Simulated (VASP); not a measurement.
# SiCCl2 in VASP: single point with PBEsol

Aim: the single point of SiCCl2 with PBEsol.

All numbers are computed with VASP 6.6.1; they aren't measurements. Logs are shortened: lines on timing, memory, paths and dates and some standing lists are left out, and cuts for length are marked.

## 1. The cell of the first run

The cell holds a slab with vacuum, 4 atoms: a = 3.253 Å, b = 3.253 Å, c = 32.491 Å, α = 90.00°, β = 90.00°, γ = 120.00°.

## 2. Single point, PBEsol

File INCAR:

```
  PREC = Accurate
  ENCUT = 520
  EDIFF = 1E-6
  ISMEAR = 0
  SIGMA = 0.01
  LREAL = F
  LASPH = T
  NELM = 120
  ALGO = Normal
  ISIF = 2
  LWAVE = F
  LCHARG = T
  LDIPOL = T
  IDIPOL = 3
  DIPOL = 0.5 0.5 0.306
  GGA = PS
  LELF = T
  LVHAR = T
  LVACPOTAV = T
  NBANDS = 19
  GGA_COMPAT = F
  NELMDL = -8
```

File KPOINTS:

```
Automatic mesh
0
Gamma
  6 6 1
```

File POSCAR:

```
SiCCl2
1.0
    3.2530618951      0.0000000000      0.0000000000
   -1.6265309476      2.8172342412      0.0000000000
    0.0000000000      0.0000000000     32.4910666640
C Si Cl
1 1 2
Direct
    0.3333333333      0.6666666667      0.3153740113
    0.6666666667      0.3333333333      0.2987642384
    0.3333333333      0.6666666667      0.3717695374
    0.6666666667      0.3333333333      0.2362281435
```

Potentials or basis: VASP PAW PBE potentials, release 64 (C, Si, Cl).

Started as:

```bash
> cat potpaw_PBE.64/C/POTCAR potpaw_PBE.64/Si/POTCAR potpaw_PBE.64/Cl/POTCAR > POTCAR
> mpirun -np 1 vasp_std > vasp.out
```

OUTCAR:

```text
PREC = Accurate
   ENCUT = 520
   EDIFF = 1E-6
   ISMEAR = 0
   LREAL = F
   LASPH = T
   NELM = 120
   ISIF = 2
   GGA = PS
   NELMDL = -8

 ion  position               nearest neighbor table
   1  0.333  0.667  0.315-   3 1.83   2 1.95   2 1.95   2 1.95
   2  0.667  0.333  0.299-   1 1.95   1 1.95   1 1.95   4 2.03
   3  0.333  0.667  0.372-   1 1.83
   4  0.667  0.333  0.236-   2 2.03

  LATTYP: Found a hexagonal cell.
 ALAT       =     3.2530618951
 C/A-ratio  =     9.9878415203

  Lattice vectors:

 A1 = (   3.2530618951,   0.0000000000,   0.0000000000)
 A2 = (  -1.6265309476,   2.8172342412,   0.0000000000)
 A3 = (   0.0000000000,   0.0000000000,  32.4910666640)

Analysis of symmetry for initial positions (statically):
=====================================================================
 Subroutine PRICEL returns:
 Original cell was already a primitive cell.

 Routine SETGRP: Setting up the symmetry group for a
 hexagonal supercell.

 Subroutine GETGRP returns: Found  6 space group operations
 (whereof  6 operations were pure point group operations)
 out of a pool of 24 trial point group operations.

The static configuration has the point symmetry C_3v.

Analysis of symmetry for dynamics (positions and initial velocities):
=====================================================================
 Subroutine PRICEL returns:
 Original cell was already a primitive cell.

 Routine SETGRP: Setting up the symmetry group for a
 hexagonal supercell.

 Subroutine GETGRP returns: Found  6 space group operations
 (whereof  6 operations were pure point group operations)
 out of a pool of 24 trial point group operations.

The dynamic configuration has the point symmetry C_3v.

 Subroutine INISYM returns: Found  6 space group operations
 (whereof  6 operations are pure point group operations),
 and found     1 'primitive' translations

----------------------------------------------------------------------------------------

                                     Primitive cell

  volume of cell :     297.7688

  direct lattice vectors                    reciprocal lattice vectors
     3.253061895  0.000000000  0.000000000     0.307402697  0.177479030  0.000000000
    -1.626530948  2.817234241  0.000000000     0.000000000  0.354958060  0.000000000
     0.000000000  0.000000000 32.491066664     0.000000000  0.000000000  0.030777691

  length of vectors
     3.253061895  3.253061895 32.491066664     0.354958060  0.354958060  0.030777691

  position of ions in fractional coordinates (direct lattice)
     0.333333333  0.666666667  0.315374011
     0.666666667  0.333333333  0.298764238
     0.333333333  0.666666667  0.371769537
     0.666666667  0.333333333  0.236228143

  ion indices of the primitive-cell ions
   primitive index   ion index
                 1           1
                 2           2
                 3           3
                 4           4

----------------------------------------------------------------------------------------

 KPOINTS: Automatic mesh

Automatic generation of k-mesh.
 Grid dimensions read from file:
 generate k-points for:    6    6    1

 Generating k-lattice:

  Cartesian coordinates                     Fractional coordinates (reciprocal lattice)
     0.051233783  0.029579838  0.000000000     0.166666667 -0.000000000  0.000000000
     0.000000000  0.059159677  0.000000000     0.000000000  0.166666667  0.000000000
     0.000000000  0.000000000  0.030777691     0.000000000  0.000000000  1.000000000

  Length of vectors
     0.059159677  0.059159677  0.030777691

  Shift w.r.t. Gamma in fractional coordinates (k-lattice)
     0.000000000  0.000000000  0.000000000

 Subroutine IBZKPT returns following result:
 ===========================================

 Found      7 irreducible k-points:

 Following reciprocal coordinates:
            Coordinates               Weight
  0.000000  0.000000  0.000000      1.000000
  0.166667  0.000000  0.000000      6.000000
  0.333333  0.000000  0.000000      6.000000
  0.500000  0.000000  0.000000      3.000000
  0.166667  0.166667  0.000000      6.000000
  0.333333  0.166667  0.000000     12.000000
  0.333333  0.333333  0.000000      2.000000
   k-points           NKPTS =      7   k-points in BZ     NKDIM =      7   number of bands    NBANDS=     19
   number of dos      NEDOS =    301   number of ions     NIONS =      4
   total plane-waves  NPLWV = 144000
   dimension x,y,z NGX =    24 NGY =   24 NGZ =  250
   dimension x,y,z NGXF=    48 NGYF=   48 NGZF=  500
   ions per type =               1   1   2
   NGX,Y,Z   is equivalent  to a cutoff of  12.27, 12.27, 12.79 a.u.
   NGXF,Y,Z  is equivalent  to a cutoff of  24.53, 24.53, 25.58 a.u.
 SYSTEM =  unknown system
   PREC   = accura    normal or accurate (medium, high low for compatibility)
   ISTART =      0    job   : 0-new  1-cont  2-samecut
   ICHARG =      2    charge: 1-file 2-atom 10-const
   ISPIN  =      1    spin polarized calculation?
   LNONCOLLINEAR =      F non collinear calculations
   LSORBIT =      F    spin-orbit coupling
   LASPH  =      T    aspherical Exc in radial PAW
   ENCUT  =  520.0 eV  38.22 Ry    6.18 a.u.   6.05  6.05 60.41*2*pi/ulx,y,z
   NELM   =    120;   NELMIN=  2; NELMDL= -8     # of ELM steps
   EDIFF  = 0.1E-05   stopping-criterion for ELM
   LREAL  =      F    real-space projection
   EDIFFG = 0.1E-04   stopping-criterion for IOM
   NSW    =      0    number of steps for IOM
   IBRION =     -1    ionic relax: 0-MD 1-quasi-New 2-CG
   NFREE  =      0    steps in history (QN), initial steepest desc. (CG)
   ISIF   =      2    stress and relaxation
   ISYM   =      2    0-nonsym 1-usesym 2-fastsym
   POTIM  = 0.5000    time-step for ionic-motion
   TEBEG  =    0.0;   TEEND  =   0.0 temperature during run
   PSTRESS=    0.0 pullay stress
   NELECT =      22.0000    total number of electrons
   NUPDOWN=      -1.0000    fix difference up-down
   EMIN   =  10.00;   EMAX   =-10.00  energy-range for DOS
   EFERMI =   0.00;   METHOD = LEGACY
   ISMEAR =     0;   SIGMA  =   0.01  broadening in eV -4-tet -1-fermi 0-gaus
   EFERMI_NEDOS =   21; number of points for ismear=-14 and -15
   IALGO  =     38    algorithm
   IMIX   =      4    mixing-type and parameters
     AMIX     =   0.40;   BMIX     =  1.00
     AMIX_MAG =   1.60;   BMIX_MAG =  1.00
  volume/ion in A,a.u.               =      74.44       502.36
  Fermi-wavevector in a.u.,A,eV,Ry     =   0.686946  1.298140  6.420520  0.471895
  Thomas-Fermi vector in A             =   1.767320
   LORBIT       =      0    0 simple, 1 ext, 2 COOP (PROOUT), +10 PAW based schemes
   GGA     = PS    functional components
   LHFCALC =     F    Hartree Fock is set to
   AEXX    =    0.0000 exact exchange contribution
   IVDW    =     0    specifies the selected vdW correction
   LEPSILON=     F    determine dielectric tensor
   LRPA    =     F    only Hartree local field effects (RPA)
 non-spin polarized calculation
 Gauss-broadening in eV      SIGMA  =   0.01
  energy-cutoff  :      520.00
  volume of cell :      297.77
 maximum number of plane-waves:      8106
   NGX = 13   NGY = 13   NGZ =121

 dipolmoment           0.000000      0.000000      0.000439 electrons x Angstroem

 number of electron      21.9999999 magnetization

 dipolmoment           0.000000      0.000000     -0.008075 electrons x Angstroem

 Free energy of the ion-electron system (eV)
  ---------------------------------------------------
  ext. energy  EPLUGINS =         0.00000000
  ---------------------------------------------------
  free energy    TOTEN  =       -20.65016728 eV

  energy without entropy =      -20.65016728  energy(sigma->0) =      -20.65016728

 E-fermi :  -3.2096     XC(G=0):  -2.4863

 val. band max:       -3.2802599162   @ k =   0.0000   0.0000   0.0000
 cond. band min:      -1.1316185407   @ k =   0.0000   0.0000   0.0000
 fundamental gap:      2.1486413755
 Fermi energy:        -3.2095584143

 k-point     1 :       0.0000    0.0000    0.0000
  band No.  band energies     occupation
      1     -20.4140      2.00000
      2     -19.4666      2.00000
      3     -15.8893      2.00000
      4     -10.3850      2.00000
      5      -7.6576      2.00000
      6      -6.1873      2.00000
      7      -6.1873      2.00000
      8      -4.5833      2.00000
      9      -4.5833      2.00000
     10      -3.2803      2.00000
     11      -3.2803      2.00000
     12      -1.1316      0.00000
     13      -0.1118      0.00000
     14       1.7749      0.00000
     15       2.1413      0.00000
     16       2.2952      0.00000
     17       2.3413      0.00000
     18       2.3413      0.00000
     19       2.6519      0.00000

 k-point     2 :       0.1667    0.0000    0.0000
  band No.  band energies     occupation
      1     -20.1726      2.00000
      2     -19.2801      2.00000
      3     -15.5961      2.00000
      4     -10.2406      2.00000
      5      -7.8013      2.00000
      6      -7.5940      2.00000
      7      -6.5893      2.00000
      8      -5.5365      2.00000
      9      -4.7845      2.00000
     10      -4.3618      2.00000
     11      -3.5084      2.00000
     12      -0.5586      0.00000
     13       0.4985      0.00000
     14       1.9784      0.00000
     15       2.2572      0.00000
     16       2.6628      0.00000
     17       2.7994      0.00000
     18       3.1555      0.00000
     19       3.3133      0.00000

 k-point     3 :       0.3333    0.0000    0.0000
  band No.  band energies     occupation
      1     -19.6169      2.00000
      2     -18.8680      2.00000
      3     -14.8045      2.00000
      4     -10.7943      2.00000
      5      -9.1536      2.00000
      6      -8.0520      2.00000
      7      -7.2372      2.00000
      8      -6.7949      2.00000
      9      -5.9938      2.00000
     10      -5.1634      2.00000
     11      -3.9058      2.00000
     12      -0.6991      0.00000
     13       0.3440      0.00000
     14       1.9762      0.00000
     15       3.4435      0.00000
     16       4.0935      0.00000
     17       4.2688      0.00000
     18       4.4669      0.00000
     19       4.6392      0.00000

 k-point     4 :       0.5000    0.0000    0.0000
  band No.  band energies     occupation
      1     -19.2879      2.00000
      2     -18.6385      2.00000
      3     -14.0970      2.00000
      4     -11.9736      2.00000
      5      -9.1139      2.00000
      6      -8.4348      2.00000
      7      -7.5102      2.00000
      8      -7.2265      2.00000
      9      -6.5931      2.00000
     10      -5.3395      2.00000
     11      -4.0840      2.00000
     12      -1.0447      0.00000
     13       0.3826      0.00000
     14       1.6683      0.00000
     15       3.4816      0.00000
     16       4.9564      0.00000
     17       4.9676      0.00000
     18       5.4414      0.00000
     19       6.0425      0.00000

 k-point     5 :       0.1667    0.1667    0.0000
  band No.  band energies     occupation
      1     -19.7691      2.00000
      2     -18.9771      2.00000
      3     -15.0485      2.00000
      4     -10.3194      2.00000
      5      -8.8095      2.00000
      6      -8.1174      2.00000
      7      -7.4129      2.00000
      8      -6.3535      2.00000
      9      -5.7237      2.00000
     10      -5.0673      2.00000
     11      -4.1663      2.00000
     12      -0.0470      0.00000
     13       1.3490      0.00000
     14       1.9408      0.00000
     15       2.3168      0.00000
     16       3.5455      0.00000
     17       3.7439      0.00000
     18       4.0258      0.00000
     19       4.0835      0.00000

 k-point     6 :       0.3333    0.1667    0.0000
  band No.  band energies     occupation
      1     -19.3007      2.00000
      2     -18.6406      2.00000
      3     -14.1762      2.00000
      4     -11.4659      2.00000
      5      -9.1233      2.00000
      6      -8.5732      2.00000
      7      -8.0596      2.00000
      8      -7.0962      2.00000
      9      -6.3851      2.00000
     10      -5.7939      2.00000
     11      -4.7559      2.00000
     12       0.3321      0.00000
     13       0.8536      0.00000
     14       2.0793      0.00000
     15       3.0641      0.00000
     16       4.8070      0.00000
     17       5.0745      0.00000
     18       5.5717      0.00000
     19       5.9244      0.00000

 k-point     7 :       0.3333    0.3333    0.0000
  band No.  band energies     occupation
      1     -19.1377      2.00000
      2     -18.5213      2.00000
      3     -13.7305      2.00000
      4     -11.5813      2.00000
      5      -9.8741      2.00000
      6      -8.5996      2.00000
      7      -8.1773      2.00000
      8      -7.2211      2.00000
      9      -6.5705      2.00000
     10      -5.8935      2.00000
     11      -5.8102      2.00000
     12       0.6838      0.00000
     13       1.7105      0.00000
     14       2.2307      0.00000
     15       3.7074      0.00000
     16       4.8966      0.00000
     17       5.3221      0.00000
     18       6.6250      0.00000
     19       6.7688      0.00000

------------------------ aborting loop because EDIFF is reached ----------------------------------------

  FORCE on cell =-STRESS in cart. coord.  units (eV):
  Direction    XX          YY          ZZ          XY          YZ          ZX
  --------------------------------------------------------------------------------------
  -------------------------------------------------------------------------------------
  Total       -0.4276851     -0.4276851     -0.2184335      0.0000000      0.0000000     -0.0000000
  in kB       -2.3012055     -2.3012055     -1.1753052      0.0000000      0.0000000     -0.0000000
  external PRESSURE =      -1.9259054 kB  Pullay stress =       0.0000000 kB

 VOLUME and BASIS-vectors are now :
 -----------------------------------------------------------------------------
  energy-cutoff  :      520.00
  volume of cell :      297.77
      direct lattice vectors                 reciprocal lattice vectors
     3.253061895  0.000000000  0.000000000     0.307402697  0.177479030  0.000000000
    -1.626530948  2.817234241  0.000000000     0.000000000  0.354958060  0.000000000
     0.000000000  0.000000000 32.491066664     0.000000000  0.000000000  0.030777691

 POSITION                                       TOTAL-FORCE (eV/Angst)
 -----------------------------------------------------------------------------------
     -0.00000      1.87816     10.24684        -0.000000      0.000000      0.253399
      1.62653      0.93908      9.70717        -0.000000      0.000000      0.026293
     -0.00000      1.87816     12.07919        -0.000000      0.000000     -0.203061
      1.62653      0.93908      7.67530         0.000000     -0.000000     -0.076631
 -----------------------------------------------------------------------------------
    total drift:                                0.000000     -0.000000     -0.000001

  FREE ENERGIE OF THE ION-ELECTRON SYSTEM (eV)
  ---------------------------------------------------
  free  energy   TOTEN  =       -20.6501672843 eV

  energy  without entropy=      -20.6501672843  energy(sigma->0) =      -20.65016728

 vacuum level on the upper side and lower side of the slab         2.142         2.301
```

It took 2 min on 1 thread of Intel Xeon (Emerald Rapids), shared host; peak memory 0.38 GiB.

Results:

```yaml
Free_energy: -20.6502 eV
Largest_force: 0.253 eV/Å
Band_gap_on_the_k_mesh: 2.15 eV
```

Forces on the atoms (eV/Å):
```
C    0.000  0.000  0.253
Si   0.000  0.000  0.026
Cl   0.000  0.000 -0.203
Cl   0.000  0.000 -0.077
```

Caveat: the PAW data sets were made with another functional, which shifts forces and pressure a little.
